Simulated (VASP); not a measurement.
# ZrO2: relaxation of cell and atoms with PBE

The system is ZrO2.

```
Zr O
1.0
     5.28340    0.00000    0.00000
     0.00000    5.07467    0.00000
     0.00000    0.00000    5.10111
Zr O
4 8
Direct
  0.03027 0.73354 0.74906
  0.53027 0.26646 0.74906
  0.96973 0.26646 0.24906
  0.46973 0.73354 0.24906
  0.22988 0.46330 0.50084
  0.36503 0.93264 0.60611
  0.86503 0.06736 0.60611
  0.72988 0.53670 0.50084
  0.13497 0.93264 0.10611
  0.77012 0.53670 0.00084
  0.63497 0.06736 0.10611
  0.27012 0.46330 0.00084
```

- Program: VASP 6.6.1
- Task: relaxation of cell and atoms
- Functional: PBE
- Potentials or basis: VASP PAW PBE potentials, release 64 (Zr_sv, O)
- Cutoff: 600 eV
- k mesh: 4 × 6 × 6
- Occupations: gaussian, width 0.02 eV
- Spin: no spin polarisation
- Dipole correction: no
- Further INCAR settings: ALGO = Normal; EDIFF = 1e-07; IBRION = 2; EDIFFG = -0.002; NSW = 100; ISIF = 3

```yaml
Relaxed_volume: 11.60 Å³/atom
Relaxed_cell: a = 5.322 Å, b = 5.100 Å, c = 5.128 Å, α = 90.00°, β = 90.00°, γ = 90.00°
Space_group_after_relaxing_to_0.1_Å: Pca2_1 (No. 29)
Energy_gained_by_relaxing: 2.2 meV/atom
Ionic_steps: 22
Pressure_after_relaxing: 0.0 GPa
Band_gap_on_the_k_mesh: 3.85 eV (least direct gap 3.98 eV)
```

The path:
```tsv
step	energy change (eV)	largest force (eV/Å)	pressure (GPa)	volume (Å³)
1	0.0000	0.0419	3.67	136.77
2	0.0235	0.1205	-4.84	141.99
3	-0.0242	0.0545	-0.03	138.91
4	-0.0242	0.0538	0.04	138.87
5	-0.0249	0.0446	0.05	138.91
6	-0.0249	0.0568	0.06	138.92
7	-0.0255	0.0353	-0.02	139.00
8	-0.0257	0.0391	-0.14	139.11
9	-0.0257	0.0317	-0.12	139.09
10	-0.0260	0.0250	0.08	139.00
11	-0.0260	0.0227	0.17	138.96
12	-0.0262	0.0112	0.02	139.07
13	-0.0262	0.0133	-0.02	139.10
14	-0.0262	0.0100	-0.01	139.11
15	-0.0263	0.0122	-0.01	139.12
16	-0.0263	0.0106	0.02	139.11
17	-0.0263	0.0174	0.05	139.10
18	-0.0264	0.0144	0.03	139.12
19	-0.0264	0.0098	-0.05	139.18
20	-0.0265	0.0082	-0.02	139.16
21	-0.0265	0.0105	0.06	139.13
22	-0.0265	0.0016	0.01	139.17
```

Final structure:
```xyz
12
Lattice="5.3216 0.0000 0.0000 0.0000 5.1002 0.0000 0.0000 0.0000 5.1276" Properties=species:S:1:pos:R:3 pbc="T T T"
Zr    0.1624    3.7442    3.8437
Zr    2.8232    1.3560    3.8437
Zr    5.1592    1.3560    1.2799
Zr    2.4984    3.7442    1.2799
O     1.2061    2.3717    2.5713
O     1.9402    4.7656    3.1017
O     4.6010    0.3346    3.1017
O     3.8669    2.7286    2.5713
O     0.7206    4.7656    0.5379
O     4.1154    2.7286    0.0075
O     3.3814    0.3346    0.5379
O     1.4547    2.3717    0.0075
```

Levels at points of the mesh, in eV from the valence-band top:
| k point | band 46 | band 47 | band 48 | band 49 | band 50 | band 51 |
| --- | --- | --- | --- | --- | --- | --- |
| (0.00, 0.00, 0.00) | -0.26 | -0.12 | 0.00 | 4.35 | 4.35 | 4.58 |
| (0.50, 0.00, 0.00) | -0.65 | -0.40 | -0.40 | 4.48 | 4.48 | 4.84 |
| (0.00, 0.50, 0.00) | -0.40 | -0.17 | -0.13 | 3.85 | 4.25 | 4.35 |
| (0.50, 0.50, 0.00) | -0.69 | -0.46 | -0.46 | 4.18 | 4.18 | 4.41 |
| (0.00, 0.00, 0.50) | -0.37 | -0.26 | -0.26 | 3.99 | 3.99 | 4.50 |
| (0.50, 0.00, 0.50) | -0.68 | -0.68 | -0.68 | 4.44 | 4.44 | 4.44 |
| (0.00, 0.50, 0.50) | -0.90 | -0.36 | -0.36 | 3.95 | 3.95 | 4.21 |
| (0.50, 0.50, 0.50) | -0.82 | -0.82 | -0.82 | 4.05 | 4.05 | 4.05 |

Wall time 78 min on 1 thread of Intel(R) Xeon(R) Platinum 8559C (Emerald Rapids), on a shared host, peak memory 0.47 GiB.

A k mesh can miss the band edges.
